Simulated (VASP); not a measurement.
# SrCl2 (Fm-3m) in VASP: notebook

The runs below take SrCl2 through single point, with r2SCAN, PBE, PBEsol.

Everything below comes from runs of VASP 6.6.1. Logs are shortened: lines on timing, memory, paths and dates and some standing lists are left out, and cuts for length are marked.

### Step 1. The cell of the first run

The structure is cubic, space group Fm-3m (No. 225). Conventional cell: a = 6.995 Å, b = 6.995 Å, c = 6.995 Å, α = 90.00°, β = 90.00°, γ = 90.00°. Within 4.0 Å of Sr (site symmetry m-3m) lie 8 Cl at 3.03 Å. Cl (site symmetry -43m) has 4 Sr at 3.03 Å and 6 Cl at 3.50 Å within 4.0 Å.

### Step 2. Single point, r2SCAN

POSCAR

```
SrCl2
1.0
    0.0000000000      3.4977180853      3.4977180853
    3.4977180853      0.0000000000      3.4977180853
    3.4977180853      3.4977180853      0.0000000000
Sr Cl
1 2
Direct
    0.0000000000      0.0000000000      0.0000000000
    0.2500000000      0.2500000000      0.2500000000
    0.7500000000      0.7500000000      0.7500000000
```

INCAR.step1

```
SYSTEM = SrCl2
ALGO = Normal
EDIFF = 1E-5
ENCUT = 550
GGA = PE
GGA_COMPAT = .False.
ISMEAR = 0
LASPH = .True.
LCHARG = .False.
LREAL = .False.
LWAVE = .True.
NBANDS = 19
NELM = 120
PREC = Accurate
SIGMA = 0.01
```

INCAR.step2

```
SYSTEM = SrCl2
ALGO = Normal
EDIFF = 1E-6
ENCUT = 550
GGA_COMPAT = .False.
ISIF = 2
ISMEAR = 0
ISTART = 1
LASPH = .True.
LCHARG = .True.
LELF = .True.
LMIXTAU = .True.
LREAL = .False.
LVHAR = .True.
LWAVE = .False.
METAGGA = R2SCAN
NBANDS = 19
NELM = 120
PREC = Accurate
SIGMA = 0.01
```

KPOINTS

```
k-points
0
Gamma
  2 2 2
  0 0 0
```

Potentials or basis: VASP PAW PBE potentials, release 64 (Sr_sv, Cl).

Started as:

```bash
> cat potpaw_PBE.64/Sr_sv/POTCAR potpaw_PBE.64/Cl/POTCAR > POTCAR
> cp INCAR.step1 INCAR
> mpirun -np 1 vasp_std > vasp.out
> cp INCAR.step2 INCAR
> mpirun -np 1 vasp_std > vasp.out
```

OUTCAR:

```text
SYSTEM = SrCl2
   EDIFF = 1E-6
   ENCUT = 550
   ISIF = 2
   ISMEAR = 0
   ISTART = 1
   LASPH = .True.
   LREAL = .False.
   METAGGA = R2SCAN
   NELM = 120
   PREC = Accurate

 ion  position               nearest neighbor table
   1  0.000  0.000  0.000-   3 3.03   3 3.03   3 3.03   2 3.03   2 3.03   2 3.03   3 3.03   2 3.03

   2  0.250  0.250  0.250-   1 3.03   1 3.03   1 3.03   1 3.03
   3  0.750  0.750  0.750-   1 3.03   1 3.03   1 3.03   1 3.03

  LATTYP: Found a face centered cubic cell.
 ALAT       =     6.9954361706

  Lattice vectors:

 A1 = (   0.0000000000,   3.4977180853,   3.4977180853)
 A2 = (   3.4977180853,   0.0000000000,   3.4977180853)
 A3 = (   3.4977180853,   3.4977180853,   0.0000000000)

Analysis of symmetry for initial positions (statically):
=====================================================================
 Subroutine PRICEL returns:
 Original cell was already a primitive cell.

 Routine SETGRP: Setting up the symmetry group for a
 face centered cubic supercell.

 Subroutine GETGRP returns: Found 48 space group operations
 (whereof 48 operations were pure point group operations)
 out of a pool of 48 trial point group operations.

The static configuration has the point symmetry O_h .

Analysis of symmetry for dynamics (positions and initial velocities):
=====================================================================
 Subroutine PRICEL returns:
 Original cell was already a primitive cell.

 Routine SETGRP: Setting up the symmetry group for a
 face centered cubic supercell.

 Subroutine GETGRP returns: Found 48 space group operations
 (whereof 48 operations were pure point group operations)
 out of a pool of 48 trial point group operations.

The dynamic configuration has the point symmetry O_h .

 Subroutine INISYM returns: Found 48 space group operations
 (whereof 48 operations are pure point group operations),
 and found     1 'primitive' translations

----------------------------------------------------------------------------------------

                                     Primitive cell

  volume of cell :      85.5824

  direct lattice vectors                    reciprocal lattice vectors
     0.000000000  3.497718085  3.497718085    -0.142950343  0.142950343  0.142950343
     3.497718085  0.000000000  3.497718085     0.142950343 -0.142950343  0.142950343
     3.497718085  3.497718085  0.000000000     0.142950343  0.142950343 -0.142950343

  length of vectors
     4.946520354  4.946520354  4.946520354     0.247597257  0.247597257  0.247597257

  position of ions in fractional coordinates (direct lattice)
     0.000000000  0.000000000  0.000000000
     0.250000000  0.250000000  0.250000000
     0.750000000  0.750000000  0.750000000

  ion indices of the primitive-cell ions
   primitive index   ion index
                 1           1
                 2           2
                 3           3

----------------------------------------------------------------------------------------

 KPOINTS: k-points

Automatic generation of k-mesh.
 Grid dimensions read from file:
 generate k-points for:    2    2    2

 Generating k-lattice:

  Cartesian coordinates                     Fractional coordinates (reciprocal lattice)
    -0.071475171  0.071475171  0.071475171     0.500000000  0.000000000  0.000000000
     0.071475171 -0.071475171  0.071475171     0.000000000  0.500000000  0.000000000
     0.071475171  0.071475171 -0.071475171     0.000000000  0.000000000  0.500000000

  Length of vectors
     0.123798629  0.123798629  0.123798629

  Shift w.r.t. Gamma in fractional coordinates (k-lattice)
     0.000000000  0.000000000  0.000000000

 Subroutine IBZKPT returns following result:
 ===========================================

 Found      3 irreducible k-points:

 Following reciprocal coordinates:
            Coordinates               Weight
  0.000000  0.000000  0.000000      1.000000
  0.500000  0.000000  0.000000      4.000000
  0.500000  0.500000  0.000000      3.000000
   k-points           NKPTS =      3   k-points in BZ     NKDIM =      3   number of bands    NBANDS=     19
   number of dos      NEDOS =    301   number of ions     NIONS =      3
   total plane-waves  NPLWV =  64000
   dimension x,y,z NGX =    40 NGY =   40 NGZ =   40
   dimension x,y,z NGXF=    80 NGYF=   80 NGZF=   80
   ions per type =               1   2
   NGX,Y,Z   is equivalent  to a cutoff of  13.44, 13.44, 13.44 a.u.
   NGXF,Y,Z  is equivalent  to a cutoff of  26.89, 26.89, 26.89 a.u.
 SYSTEM =  SrCl2
   PREC   = accura    normal or accurate (medium, high low for compatibility)
   ISTART =      1    job   : 0-new  1-cont  2-samecut
   ICHARG =      0    charge: 1-file 2-atom 10-const
   ISPIN  =      1    spin polarized calculation?
   LNONCOLLINEAR =      F non collinear calculations
   LSORBIT =      F    spin-orbit coupling
   LASPH  =      T    aspherical Exc in radial PAW
   ENCUT  =  550.0 eV  40.42 Ry    6.36 a.u.   9.46  9.46  9.46*2*pi/ulx,y,z
   NELM   =    120;   NELMIN=  2; NELMDL=  0     # of ELM steps
   EDIFF  = 0.1E-05   stopping-criterion for ELM
   LREAL  =      F    real-space projection
   EDIFFG = 0.1E-04   stopping-criterion for IOM
   NSW    =      0    number of steps for IOM
   IBRION =     -1    ionic relax: 0-MD 1-quasi-New 2-CG
   NFREE  =      0    steps in history (QN), initial steepest desc. (CG)
   ISIF   =      2    stress and relaxation
   ISYM   =      2    0-nonsym 1-usesym 2-fastsym
   POTIM  = 0.5000    time-step for ionic-motion
   TEBEG  =    0.0;   TEEND  =   0.0 temperature during run
   PSTRESS=    0.0 pullay stress
   NELECT =      24.0000    total number of electrons
   NUPDOWN=      -1.0000    fix difference up-down
   EMIN   =  10.00;   EMAX   =-10.00  energy-range for DOS
   EFERMI =   0.00;   METHOD = LEGACY
   ISMEAR =     0;   SIGMA  =   0.01  broadening in eV -4-tet -1-fermi 0-gaus
   EFERMI_NEDOS =   21; number of points for ismear=-14 and -15
   IALGO  =     38    algorithm
   IMIX   =      4    mixing-type and parameters
     AMIX     =   0.40;   BMIX     =  1.00
     AMIX_MAG =   1.60;   BMIX_MAG =  1.00
  volume/ion in A,a.u.               =      28.53       192.51
  Fermi-wavevector in a.u.,A,eV,Ry     =   1.071562  2.024958 15.622809  1.148244
  Thomas-Fermi vector in A             =   2.207306
   LORBIT       =      0    0 simple, 1 ext, 2 COOP (PROOUT), +10 PAW based schemes
   METAGGA = R2SCAN    functional components
   LHFCALC =     F    Hartree Fock is set to
   AEXX    =    0.0000 exact exchange contribution
   IVDW    =     0    specifies the selected vdW correction
   LEPSILON=     F    determine dielectric tensor
   LRPA    =     F    only Hartree local field effects (RPA)
 non-spin polarized calculation
 Gauss-broadening in eV      SIGMA  =   0.01
  energy-cutoff  :      550.00
  volume of cell :       85.58
 maximum number of plane-waves:      2512
 NGX is ok and might be reduce to    40
   NGX = 19   NGY = 19   NGZ = 19

 number of electron      24.0000002 magnetization

 Free energy of the ion-electron system (eV)
  ---------------------------------------------------
  ext. energy  EPLUGINS =         0.00000000
  ---------------------------------------------------
  free energy    TOTEN  =       -35.66436316 eV

  energy without entropy =      -35.66436316  energy(sigma->0) =      -35.66436316

 E-fermi :  -0.1665     XC(G=0):  -8.7270

 val. band max:       -0.2603530915   @ k =   0.5000   0.5000   0.0000
 cond. band min:       5.6682855294   @ k =   0.0000   0.0000   0.0000
 fundamental gap:      5.9286386209
 Fermi energy:        -0.1665209427

 k-point     1 :       0.0000    0.0000    0.0000
  band No.  band energies     occupation
      1     -34.2604      2.00000
      2     -15.6262      2.00000
      3     -15.6262      2.00000
      4     -15.6262      2.00000
      5     -14.1212      2.00000
      6     -13.2618      2.00000
[... 11 lines left out ...]
     18       9.3408      0.00000
     19       9.7442      0.00000

 k-point     2 :       0.5000    0.0000    0.0000
  band No.  band energies     occupation
      1     -34.2573      2.00000
      2     -15.9196      2.00000
      3     -15.6394      2.00000
      4     -15.6394      2.00000
      5     -13.7182      2.00000
      6     -13.3322      2.00000
[... 11 lines left out ...]
     18       9.0323      0.00000
     19       9.3337      0.00000

 k-point     3 :       0.5000    0.5000    0.0000
  band No.  band energies     occupation
      1     -34.2562      2.00000
      2     -15.9858      2.00000
      3     -15.6575      2.00000
      4     -15.6575      2.00000
      5     -13.5685      2.00000
      6     -13.3505      2.00000
[... 11 lines left out ...]
     18       9.1084      0.00000
     19      10.4724      0.00000

------------------------ aborting loop because EDIFF is reached ----------------------------------------

  FORCE on cell =-STRESS in cart. coord.  units (eV):
  Direction    XX          YY          ZZ          XY          YZ          ZX
  --------------------------------------------------------------------------------------
  -------------------------------------------------------------------------------------
  Total        0.1409740      0.1409740      0.1409740     -0.0000000      0.0000000      0.0000000
  in kB        2.6391575      2.6391575      2.6391575     -0.0000000      0.0000000      0.0000000
  external PRESSURE =       2.6391575 kB  Pullay stress =       0.0000000 kB

 VOLUME and BASIS-vectors are now :
 -----------------------------------------------------------------------------
  energy-cutoff  :      550.00
  volume of cell :       85.58
      direct lattice vectors                 reciprocal lattice vectors
     0.000000000  3.497718085  3.497718085    -0.142950343  0.142950343  0.142950343
     3.497718085  0.000000000  3.497718085     0.142950343 -0.142950343  0.142950343
     3.497718085  3.497718085  0.000000000     0.142950343  0.142950343 -0.142950343

 POSITION                                       TOTAL-FORCE (eV/Angst)
 -----------------------------------------------------------------------------------
      0.00000      0.00000      0.00000        -0.000000      0.000000     -0.000000
      1.74886      1.74886      1.74886         0.000000      0.000000      0.000000
      5.24658      5.24658      5.24658        -0.000000     -0.000000     -0.000000
 -----------------------------------------------------------------------------------
    total drift:                               -0.000000     -0.000000      0.000000

  FREE ENERGIE OF THE ION-ELECTRON SYSTEM (eV)
  ---------------------------------------------------
  free  energy   TOTEN  =       -35.6643631607 eV

  energy  without entropy=      -35.6643631607  energy(sigma->0) =      -35.66436316
```

It took 87 s on 1 thread of Intel Xeon 8259CL, shared host; peak memory 0.25 GiB.

Results:

```yaml
Free_energy: -35.6644 eV
Pressure: 0.3 GPa
Band_gap_on_the_k_mesh: 5.93 eV (least direct gap 5.98 eV)
```

Levels at points of the mesh, in eV from the valence-band top:
| k point | band 9 | band 10 | band 11 | band 12 | band 13 | band 14 | band 15 | band 16 |
| --- | --- | --- | --- | --- | --- | --- | --- | --- |
| (0.00, 0.00, 0.00) | -2.13 | -0.35 | -0.35 | -0.35 | 5.93 | 6.68 | 6.68 | 9.60 |
| (0.50, 0.00, 0.00) | -1.47 | -1.33 | -1.06 | -1.06 | 7.27 | 7.27 | 8.21 | 8.21 |
| (0.50, 0.50, 0.00) | -1.90 | -0.39 | -0.39 | 0.00 | 5.98 | 7.75 | 8.18 | 8.67 |

Caveat: the k points lie up to 0.78 Å⁻¹ apart; the structure was generated, so it needn't be the stable form of SrCl2; the PAW data sets were made with another functional, which shifts forces and pressure a little. A k mesh can miss the band edges.

### Step 3. Single point, PBE

INCAR

```
SYSTEM = SrCl2
ALGO = Normal ; EDIFF = 1E-6
ENCUT = 500 ; GGA = PE
GGA_COMPAT = .False. ; ISIF = 2
ISMEAR = 0 ; LASPH = .True.
LCHARG = .True. ; LELF = .True.
LREAL = .False. ; LVHAR = .True.
LWAVE = .False. ; NBANDS = 19
NELM = 120 ; PREC = Accurate
SIGMA = 0.01
```

KPOINTS

```
k-points
0
Gamma
  4 4 4
  0 0 0
```

POSCAR is that of step 2.

Potentials or basis: VASP PAW PBE potentials, release 64 (Sr_sv, Cl).

Started as:

```bash
> cat potpaw_PBE.64/Sr_sv/POTCAR potpaw_PBE.64/Cl/POTCAR > POTCAR
> mpirun -np 1 vasp_std > vasp.out
```

Run time: 25 s. Hardware: 1 thread of Intel Xeon 8259CL, shared host; peak memory 0.21 GiB.

Results (log left out):

```
Free energy            : -12.7861 eV
Pressure               : 0.8 GPa
Band gap on the k mesh : 5.31 eV (least direct gap 5.51 eV)
```

Levels at points of the mesh, in eV from the valence-band top:
| k point | band 8 | band 9 | band 10 | band 11 | band 12 | band 13 | band 14 | band 15 | band 16 | band 17 |
| --- | --- | --- | --- | --- | --- | --- | --- | --- | --- | --- |
| (0.00, 0.00, 0.00) | -2.10 | -2.10 | -0.33 | -0.33 | -0.33 | 5.31 | 6.10 | 6.10 | 9.02 | 9.02 |
| (0.50, 0.00, 0.00) | -1.54 | -1.48 | -1.30 | -1.04 | -1.04 | 6.70 | 6.70 | 7.48 | 7.86 | 8.58 |
| (0.50, 0.50, 0.00) | -1.86 | -1.86 | -0.40 | -0.40 | 0.00 | 5.51 | 7.02 | 7.58 | 7.98 | 7.98 |

Caveat: the structure was generated, so it needn't be the stable form of SrCl2. A k mesh can miss the band edges.

### Step 4. Single point, PBE

INCAR

```
PREC     = Accurate       # precision mode
ENCUT    = 500            # plane-wave cutoff, eV
EDIFF    = 1E-6           # SCF threshold, eV
ISMEAR   = 0              # smearing method
SIGMA    = 0.01           # smearing width, eV
LREAL    = F              # projectors in reciprocal space
LASPH    = T              # aspherical terms in the spheres
NELM     = 120            # most SCF steps
ALGO     = Normal         # electronic algorithm
ISIF     = 2              # what is computed and relaxed
LWAVE    = F              # write WAVECAR
LCHARG   = F              # write CHGCAR
GGA      = PE             # functional
NBANDS   = 19             # bands
GGA_COMPAT= F
```

KPOINTS

```
regular mesh
0
Gamma
  4 4 4
```

POSCAR is that of step 3.

Started as:

```bash
> cat potpaw_PBE.64/Sr_sv/POTCAR potpaw_PBE.64/Cl/POTCAR > POTCAR
> mpirun -np 1 vasp_std > vasp.out
```

Wall time 25 s (1 thread of Intel Xeon 8259CL, shared host); peak memory 0.2 GiB.

It converged, with:

- Free energy: -12.7861 eV
- Pressure: 0.8 GPa
- Band gap on the k mesh: 5.31 eV (least direct gap 5.51 eV)

Levels at points of the mesh, in eV from the valence-band top:
| k point | band 10 | band 11 | band 12 | band 13 | band 14 | band 15 |
| --- | --- | --- | --- | --- | --- | --- |
| (0.00, 0.00, 0.00) | -0.33 | -0.33 | -0.33 | 5.31 | 6.10 | 6.10 |
| (0.50, 0.00, 0.00) | -1.30 | -1.04 | -1.04 | 6.70 | 6.70 | 7.48 |
| (0.50, 0.50, 0.00) | -0.40 | -0.40 | 0.00 | 5.51 | 7.02 | 7.58 |

Caveat: the structure was generated, so it needn't be the stable form of SrCl2.

### Step 5. Single point, PBEsol

INCAR

```
SYSTEM = SrCl2
PREC = Accurate ; ENCUT = 500
EDIFF = 1E-6 ; ISMEAR = 0
SIGMA = 0.01 ; LREAL = .FALSE.
LASPH = .TRUE. ; NELM = 120
ALGO = Normal ; ISIF = 2
LWAVE = .FALSE. ; LCHARG = .FALSE.
GGA = PS ; NBANDS = 19
GGA_COMPAT = .FALSE.
```

KPOINTS

```
regular mesh
0
G
  4 4 4
  0 0 0
```

POSCAR is that of step 4.

Started as:

```bash
> cat potpaw_PBE.64/Sr_sv/POTCAR potpaw_PBE.64/Cl/POTCAR > POTCAR
> mpirun -np 1 vasp_std > vasp.out
```

Run time: 24 s. Hardware: 1 thread of Intel Xeon 8259CL, shared host; peak memory 0.2 GiB.

Results (log left out):

- Free energy: -13.3322 eV
- Pressure: -1.2 GPa
- Band gap on the k mesh: 5.10 eV (least direct gap 5.36 eV)

Levels at points of the mesh, in eV from the valence-band top:
```csv
k point,band 8,band 9,band 10,band 11,band 12,band 13,band 14,band 15,band 16,band 17
"(0.00, 0.00, 0.00)",-2.14,-2.14,-0.34,-0.34,-0.34,5.10,5.98,5.98,8.86,8.86
"(0.50, 0.00, 0.00)",-1.58,-1.52,-1.33,-1.06,-1.06,6.60,6.60,7.39,7.70,8.53
"(0.50, 0.50, 0.00)",-1.89,-1.89,-0.41,-0.41,0.00,5.36,6.90,7.50,7.92,7.92
```

Caveat: the structure was generated, so it needn't be the stable form of SrCl2; the PAW data sets were made with another functional, which shifts forces and pressure a little. A k mesh can miss the band edges.

### Step 6. Summary

| level | k mesh | cutoff (eV) | gap on the mesh (eV) | pressure (GPa) |
| --- | --- | --- | --- | --- |
| r2SCAN | 2 × 2 × 2 | 550 | 5.93 | 0.3 |
| PBE | 4 × 4 × 4 | 500 | 5.31 | 0.8 |
| PBEsol | 4 × 4 × 4 | 500 | 5.10 | -1.2 |

Alike in all rows: task single point; potentials or basis VASP PAW PBE potentials, release 64 (Sr_sv, Cl); no spin polarisation; cell as given; smearing gaussian 0.01 eV.

Caveats: some runs use coarse meshes; the structure was generated, so it needn't be the stable form of SrCl2; the PAW data sets were made with another functional, which shifts forces and pressure a little (at least some runs).

Absolute energies hang on the potentials; compare differences alone.
